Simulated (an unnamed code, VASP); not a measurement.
Cd in VASP and in the unnamed code

```
Cd
1.0
     2.88186    0.00000    0.00000
    -1.44093    2.49577    0.00000
     0.00000    0.00000    5.63837
Cd
2
Cartesian
  0.0000 1.6638 1.4096
  1.4409 0.8319 4.2288
```

Alike in both runs: task single point; functional LDA; k mesh 13 × 13 × 6; occupations fermi-dirac, width 0.2 eV; no spin polarisation.

|  | VASP | unnamed code |
| --- | --- | --- |
| version | VASP 6.6.1 | unnamed code |
| potentials or method | VASP PAW LDA potentials, release 64 (Cd_sv_GW) | plane waves (420 eV) with PAW, scalar-relativistic |
| plane-wave cutoff (eV) | 630 | 420 |
| valence electrons in the cell | 40 | 40 |

VASP gave:

```
pressure (GPa)                                                : 0.1
traceless stress, the component that is largest in VASP (GPa) : -1.67
```

Q: Which values does the unnamed code return?

A: Pressure (GPa): 0.2; traceless stress, the component that is largest in VASP (GPa): -1.53.

The unnamed code warns that its potentials were made for another functional, while VASP's fit it. LDA's correlation is that of Perdew and Zunger in VASP and of Perdew and Wang (1992) in the unnamed code.

Cost of the runs:

|  | VASP | unnamed code |
| --- | --- | --- |
| wall time | not given | 3.4 s |
| run on | 1 core | 2 threads |
| processor | AMD EPYC 7571 | Intel Xeon Platinum 8375C (Ice Lake) |
| launch command | `mpirun -np 1 vasp_std > vasp.out` | `dft run input.yaml --threads 2 --pin off --max-ram 5120MiB --backend cpu --events-out ev --progress --plain --runs-dir out` |

Each time is that of a single run on a shared host, so it is rough. A time includes anything else that the run computed. The unnamed code was a development build. These times show the scale of the cost.
